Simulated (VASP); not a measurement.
# NdTl2P3 (P6/mmm) in VASP: relaxation of cell and atoms with PBE

Aim: the relaxation of cell and atoms of NdTl2P3 with PBE.

Everything below comes from runs of VASP 6.6.1. Logs are shortened: lines on timing, memory, paths and dates and some standing lists are left out, and cuts for length are marked.

### 1 The cell of the first run

It takes space group P6/mmm (No. 191, hexagonal). Conventional cell: a = 6.316 Å, b = 6.316 Å, c = 4.277 Å, α = 90.00°, β = 90.00°, γ = 120.00°. Nd (site symmetry 6/mmm) has 6 Tl at 3.65 Å and 12 P at 3.81 Å and 2 Nd at 4.28 Å within 4.8 Å. Within 3.7 Å of Tl (site symmetry -6m2) lie 6 P at 2.81 Å and 3 Nd at 3.65 Å and 3 Tl at 3.65 Å. Within 3.9 Å of P (site symmetry mmm) lie 4 Tl at 2.81 Å and 4 P at 3.16 Å and 4 Nd at 3.81 Å.

The cell was generated, and may not be a known phase.

### 2 Relaxation of cell and atoms, PBE

The input, INCAR:

```
SYSTEM = NdTl2P3
PREC = Accurate
ENCUT = 500
EDIFF = 1E-7
ISMEAR = 0
SIGMA = 0.2
LREAL = .False.
LASPH = .True.
NELM = 200
ALGO = Normal
ISIF = 3
LWAVE = .False.
LCHARG = .False.
GGA = PE
IBRION = 2
NSW = 36
EDIFFG = -0.08
GGA_COMPAT = .False.
NELMIN = 4
LMAXMIX = 6
```

The input, KPOINTS:

```
Automatic mesh
0
Gamma
  3 3 4
  0 0 0
```

The input, POSCAR:

```
NdTl2P3
1.0
    6.3159935400      0.0000000000      0.0000000000
   -3.1579967700      5.4698108600      0.0000000000
    0.0000000000      0.0000000000      4.2768608800
Nd Tl P
1 2 3
Direct
    0.0000000000      0.0000000000      0.0000000000
    0.3333333300      0.6666666700      0.0000000000
    0.6666666700      0.3333333300      0.0000000000
    0.5000000000      0.0000000000      0.5000000000
    0.0000000000      0.5000000000      0.5000000000
    0.5000000000      0.5000000000      0.5000000000
```

Potentials or basis: VASP PAW PBE potentials, release 64 (Nd_3, Tl_d, P), 4f in core.

On the command line:

```bash
$ cat potpaw_PBE.64/Nd_3/POTCAR potpaw_PBE.64/Tl_d/POTCAR potpaw_PBE.64/P/POTCAR > POTCAR
$ mpirun -np 1 vasp_std > vasp.out
```

OUTCAR:

```text
SYSTEM = NdTl2P3
   PREC = Accurate
   ENCUT = 500
   EDIFF = 1E-7
   ISMEAR = 0
   LREAL = .False.
   LASPH = .True.
   NELM = 200
   ISIF = 3
   GGA = PE
   IBRION = 2
   NSW = 36
   EDIFFG = -0.08
   NELMIN = 4

 ion  position               nearest neighbor table
   1  0.000  0.000  0.000-   2 3.65   3 3.65   3 3.65   2 3.65   3 3.65   2 3.65
   2  0.333  0.667  0.000-   5 2.81   5 2.81   4 2.81   4 2.81   6 2.81   6 2.81   1 3.65   3 3.65
                             3 3.65   1 3.65   1 3.65   3 3.65
   3  0.667  0.333  0.000-   5 2.81   5 2.81   4 2.81   4 2.81   6 2.81   6 2.81   1 3.65   2 3.65
                             2 3.65   1 3.65   1 3.65   2 3.65
   4  0.500  0.000  0.500-   2 2.81   3 2.81   2 2.81   3 2.81
   5  0.000  0.500  0.500-   2 2.81   3 2.81   2 2.81   3 2.81
   6  0.500  0.500  0.500-   2 2.81   3 2.81   2 2.81   3 2.81

  LATTYP: Found a hexagonal cell.
 ALAT       =     6.3159935400
 C/A-ratio  =     0.6771477604

  Lattice vectors:

 A1 = (   6.3159935400,   0.0000000000,   0.0000000000)
 A2 = (  -3.1579967700,   5.4698108600,   0.0000000000)
 A3 = (   0.0000000000,   0.0000000000,   4.2768608800)

Analysis of symmetry for initial positions (statically):
=====================================================================
 Subroutine PRICEL returns:
 Original cell was already a primitive cell.

 Routine SETGRP: Setting up the symmetry group for a
 hexagonal supercell.

 Subroutine GETGRP returns: Found 24 space group operations
 (whereof 24 operations were pure point group operations)
 out of a pool of 24 trial point group operations.

The static configuration has the point symmetry D_6h.

Analysis of symmetry for dynamics (positions and initial velocities):
=====================================================================
 Subroutine PRICEL returns:
 Original cell was already a primitive cell.

 Routine SETGRP: Setting up the symmetry group for a
 hexagonal supercell.

 Subroutine GETGRP returns: Found 24 space group operations
 (whereof 24 operations were pure point group operations)
 out of a pool of 24 trial point group operations.

The dynamic configuration has the point symmetry D_6h.

 Subroutine INISYM returns: Found 24 space group operations
 (whereof 24 operations are pure point group operations),
 and found     1 'primitive' translations

----------------------------------------------------------------------------------------

                                     Primitive cell

  volume of cell :     147.7540

  direct lattice vectors                    reciprocal lattice vectors
     6.315993540  0.000000000  0.000000000     0.158328218  0.091410839  0.000000000
    -3.157996770  5.469810860  0.000000000     0.000000000  0.182821678  0.000000000
     0.000000000  0.000000000  4.276860880     0.000000000  0.000000000  0.233816350

  length of vectors
     6.315993540  6.315993544  4.276860880     0.182821678  0.182821678  0.233816350

  position of ions in fractional coordinates (direct lattice)
     0.000000000  0.000000000  0.000000000
     0.333333330  0.666666670  0.000000000
     0.666666670  0.333333330  0.000000000
     0.500000000  0.000000000  0.500000000
     1.000000000  0.500000000  0.500000000
     0.500000000  0.500000000  0.500000000

  ion indices of the primitive-cell ions
   primitive index   ion index
                 1           1
                 2           2
                 3           3
                 4           4
                 5           5
                 6           6

----------------------------------------------------------------------------------------

 KPOINTS: Automatic mesh

Automatic generation of k-mesh.
 Grid dimensions read from file:
 generate k-points for:    3    3    4

 Generating k-lattice:

  Cartesian coordinates                     Fractional coordinates (reciprocal lattice)
     0.052776073  0.030470280  0.000000000     0.333333333 -0.000000000  0.000000000
     0.000000000  0.060940559  0.000000000     0.000000000  0.333333333  0.000000000
     0.000000000  0.000000000  0.058454087     0.000000000  0.000000000  0.250000000

  Length of vectors
     0.060940559  0.060940559  0.058454087

  Shift w.r.t. Gamma in fractional coordinates (k-lattice)
     0.000000000  0.000000000  0.000000000

 Subroutine IBZKPT returns following result:
 ===========================================

 Found      9 irreducible k-points:

 Following reciprocal coordinates:
            Coordinates               Weight
  0.000000  0.000000  0.000000      1.000000
  0.333333  0.000000  0.000000      6.000000
  0.333333  0.333333  0.000000      2.000000
  0.000000  0.000000  0.250000      2.000000
  0.333333  0.000000  0.250000     12.000000
  0.333333  0.333333  0.250000      4.000000
  0.000000  0.000000  0.500000      1.000000
  0.333333  0.000000  0.500000      6.000000
  0.333333  0.333333  0.500000      2.000000
   k-points           NKPTS =      9   k-points in BZ     NKDIM =      9   number of bands    NBANDS=     31
   number of dos      NEDOS =    301   number of ions     NIONS =      6
   total plane-waves  NPLWV =  73728
   dimension x,y,z NGX =    48 NGY =   48 NGZ =   32
   dimension x,y,z NGXF=    96 NGYF=   96 NGZF=   64
   ions per type =               1   2   3
   NGX,Y,Z   is equivalent  to a cutoff of  12.63, 12.63, 12.44 a.u.
   NGXF,Y,Z  is equivalent  to a cutoff of  25.27, 25.27, 24.88 a.u.
 SYSTEM =  NdTl2P3
   PREC   = accura    normal or accurate (medium, high low for compatibility)
   ISTART =      0    job   : 0-new  1-cont  2-samecut
   ICHARG =      2    charge: 1-file 2-atom 10-const
   ISPIN  =      1    spin polarized calculation?
   LNONCOLLINEAR =      F non collinear calculations
   LSORBIT =      F    spin-orbit coupling
   LASPH  =      T    aspherical Exc in radial PAW
   ENCUT  =  500.0 eV  36.75 Ry    6.06 a.u.  11.52 11.52  7.80*2*pi/ulx,y,z
   NELM   =    200;   NELMIN=  4; NELMDL= -5     # of ELM steps
   EDIFF  = 0.1E-06   stopping-criterion for ELM
   LREAL  =      F    real-space projection
   EDIFFG = -.8E-01   stopping-criterion for IOM
   NSW    =     36    number of steps for IOM
   IBRION =      2    ionic relax: 0-MD 1-quasi-New 2-CG
   NFREE  =      1    steps in history (QN), initial steepest desc. (CG)
   ISIF   =      3    stress and relaxation
   ISYM   =      2    0-nonsym 1-usesym 2-fastsym
   POTIM  = 0.5000    time-step for ionic-motion
   TEBEG  =    0.0;   TEEND  =   0.0 temperature during run
   PSTRESS=    0.0 pullay stress
   NELECT =      52.0000    total number of electrons
   NUPDOWN=      -1.0000    fix difference up-down
   EMIN   =  10.00;   EMAX   =-10.00  energy-range for DOS
   EFERMI =   0.00;   METHOD = LEGACY
   ISMEAR =     0;   SIGMA  =   0.20  broadening in eV -4-tet -1-fermi 0-gaus
   EFERMI_NEDOS =   21; number of points for ismear=-14 and -15
   IALGO  =     38    algorithm
   IMIX   =      4    mixing-type and parameters
     AMIX     =   0.40;   BMIX     =  1.00
     AMIX_MAG =   1.60;   BMIX_MAG =  1.00
  volume/ion in A,a.u.               =      24.63       166.18
  Fermi-wavevector in a.u.,A,eV,Ry     =   1.155836  2.184213 18.176799  1.335957
  Thomas-Fermi vector in A             =   2.292461
   LORBIT       =      0    0 simple, 1 ext, 2 COOP (PROOUT), +10 PAW based schemes
   GGA     = PE    functional components
   LHFCALC =     F    Hartree Fock is set to
   AEXX    =    0.0000 exact exchange contribution
   IVDW    =     0    specifies the selected vdW correction
   LEPSILON=     F    determine dielectric tensor
   LRPA    =     F    only Hartree local field effects (RPA)
 conjugate gradient relaxation of ions
 non-spin polarized calculation
 Gauss-broadening in eV      SIGMA  =   0.20
  energy-cutoff  :      500.00
  volume of cell :      147.75
 maximum number of plane-waves:      3783
 NGX is ok and might be reduce to    48

--------------------------------------- Ionic step        1  -------------------------------------------

 number of electron      52.0000011 magnetization

 Free energy of the ion-electron system (eV)
  ---------------------------------------------------
  ext. energy  EPLUGINS =         0.00000000
  ---------------------------------------------------
  free energy    TOTEN  =       -22.67805577 eV

  energy without entropy =      -22.59406358  energy(sigma->0) =      -22.63605968

------------------------ aborting loop because EDIFF is reached ----------------------------------------

  FORCE on cell =-STRESS in cart. coord.  units (eV):
  Direction    XX          YY          ZZ          XY          YZ          ZX
  --------------------------------------------------------------------------------------
  -------------------------------------------------------------------------------------
  Total       -0.2671788     -0.2671788      0.9739102      0.0000000     -0.0000000      0.0000000
  in kB       -2.8971665     -2.8971665     10.5606441      0.0000000     -0.0000000      0.0000000
  external PRESSURE =       1.5887704 kB  Pullay stress =       0.0000000 kB

 VOLUME and BASIS-vectors are now :
 -----------------------------------------------------------------------------
  energy-cutoff  :      500.00
  volume of cell :      147.75
      direct lattice vectors                 reciprocal lattice vectors
     6.315993540  0.000000000  0.000000000     0.158328218  0.091410839  0.000000000
    -3.157996770  5.469810860  0.000000000     0.000000000  0.182821678  0.000000000
     0.000000000  0.000000000  4.276860880     0.000000000  0.000000000  0.233816350

 POSITION                                       TOTAL-FORCE (eV/Angst)
 -----------------------------------------------------------------------------------
      0.00000      0.00000      0.00000         0.000000      0.000000      0.000000
     -0.00000      3.64654      0.00000         0.000000      0.000000      0.000000
      3.15800      1.82327      0.00000         0.000000     -0.000000      0.000000
      3.15800      0.00000      2.13843         0.000000      0.000000      0.000000
     -1.57900      2.73491      2.13843         0.000000      0.000000      0.000000
      1.57900      2.73491      2.13843        -0.000000      0.000000      0.000000
 -----------------------------------------------------------------------------------
    total drift:                               -0.000000      0.000000     -0.000000

  FREE ENERGIE OF THE ION-ELECTRON SYSTEM (eV)
  ---------------------------------------------------
  free  energy   TOTEN  =       -22.6780557670 eV

  energy  without entropy=      -22.5940635834  energy(sigma->0) =      -22.63605968

--------------------------------------- Ionic step        2  -------------------------------------------

 number of electron      52.0000010 magnetization

 Free energy of the ion-electron system (eV)
  ---------------------------------------------------
  ext. energy  EPLUGINS =         0.00000000
  ---------------------------------------------------
  free energy    TOTEN  =       -22.68499769 eV

  energy without entropy =      -22.60644439  energy(sigma->0) =      -22.64572104

 E-fermi :   5.8987     XC(G=0): -10.0523

 val. band max:        5.8965341551   @ k =   0.3333   0.0000   0.5000
 cond. band min:       6.0235387603   @ k =   0.0000   0.0000   0.0000
 fundamental gap:      0.1270046052
 Fermi energy:         5.8987275014

 k-point     1 :       0.0000    0.0000    0.0000
  band No.  band energies     occupation
      1     -33.5798      2.00000
      2     -14.6121      2.00000
      3     -14.6121      2.00000
      4     -14.4819      2.00000
      5      -6.7348      2.00000
      6      -5.6496      2.00000
[... 295 lines left out ...]
     30       7.6371      0.00000
     31       7.6371      0.00000

------------------------ aborting loop because EDIFF is reached ----------------------------------------

  FORCE on cell =-STRESS in cart. coord.  units (eV):
  Direction    XX          YY          ZZ          XY          YZ          ZX
  --------------------------------------------------------------------------------------
  -------------------------------------------------------------------------------------
  Total       -0.3775913     -0.3775913      0.4549802      0.0000000     -0.0000000      0.0000000
  in kB       -4.0801278     -4.0801278      4.9163680      0.0000000     -0.0000000      0.0000000
  external PRESSURE =      -1.0812959 kB  Pullay stress =       0.0000000 kB

 VOLUME and BASIS-vectors are now :
 -----------------------------------------------------------------------------
  energy-cutoff  :      500.00
  volume of cell :      148.27
      direct lattice vectors                 reciprocal lattice vectors
     6.302425297  0.000000000  0.000000000     0.158669076  0.091607634  0.000000000
    -3.151212649  5.458060417 -0.000000000     0.000000000  0.183215268  0.000000000
     0.000000000 -0.000000000  4.310351563     0.000000000  0.000000000  0.231999637

 POSITION                                       TOTAL-FORCE (eV/Angst)
 -----------------------------------------------------------------------------------
      0.00000      0.00000      0.00000        -0.000000     -0.000000      0.000000
     -0.00000      3.63871     -0.00000        -0.000000     -0.000000     -0.000000
      3.15121      1.81935     -0.00000         0.000000      0.000000      0.000000
      3.15121     -0.00000      2.15518        -0.000000     -0.000000      0.000000
     -1.57561      2.72903      2.15518        -0.000000     -0.000000      0.000000
      1.57561      2.72903      2.15518        -0.000000     -0.000000      0.000000
 -----------------------------------------------------------------------------------
    total drift:                               -0.000000      0.000000     -0.000000

  FREE ENERGIE OF THE ION-ELECTRON SYSTEM (eV)
  ---------------------------------------------------
  free  energy   TOTEN  =       -22.6849976937 eV

  energy  without entropy=      -22.6064443912  energy(sigma->0) =      -22.64572104

 reached required accuracy - stopping structural energy minimisation
```

Wall time 1.7 min (1 thread of Intel Xeon Platinum 8488C (Sapphire Rapids), shared host); peak memory 0.28 GiB.

Results:

| Property | Result |
| --- | --- |
| Free energy | -22.6850 eV |
| Relaxed volume | 24.71 Å³/atom |
| Relaxed cell | a = 6.302 Å, b = 6.302 Å, c = 4.310 Å, α = 90.00°, β = 90.00°, γ = 120.00° |
| Space group after relaxing (to 0.1 Å) | P6/mmm (No. 191) |
| Energy gained by relaxing | 1.2 meV/atom |
| Ionic steps | 2 |
| Pressure after relaxing | -0.1 GPa |
| Band gap on the k mesh | zero (bands 26 and 27 overlap by 1.96 eV) |

Step by step:
```tsv
step	energy change (eV)	largest force (eV/Å)	pressure (GPa)	volume (Å³)
1	0.0000	0.0000	0.16	147.75
2	-0.0069	0.0000	-0.11	148.27
```

Final structure:
```yaml
crystal:
  lattice:
    - [6.30243, 0.00000, 0.00000]
    - [-3.15121, 5.45806, 0.00000]
    - [0.00000, 0.00000, 4.31035]
  atoms:
    - { symbol: Nd, position: [0.00000, 0.00000, 0.00000] }
    - { symbol: Tl, position: [0.33333, 0.66667, 0.00000] }
    - { symbol: Tl, position: [0.66667, 0.33333, 0.00000] }
    - { symbol: P, position: [0.50000, 0.00000, 0.50000] }
    - { symbol: P, position: [0.00000, 0.50000, 0.50000] }
    - { symbol: P, position: [0.50000, 0.50000, 0.50000] }
```

Levels at points of the mesh, in eV from the Fermi level:
```csv
k point,band 23,band 24,band 25,band 26,band 27,band 28,band 29,band 30
"(0.00, 0.00, 0.00)",-0.45,-0.09,-0.09,0.12,0.12,1.06,1.29,1.50
"(0.00, 0.00, 0.50)",-3.11,-3.11,1.44,1.44,1.56,1.83,1.83,2.17
```

Caveat: the k points lie up to 0.38 Å⁻¹ apart in the final cell, too coarse for converged energies and pressures of a metal; spin-orbit coupling is left out, which moves the levels of the heavy elements; the 4f electrons are frozen in the core, so they carry no moment and show no levels.

The gap in the log of VASP goes by the Fermi energy; the results here count the filled bands.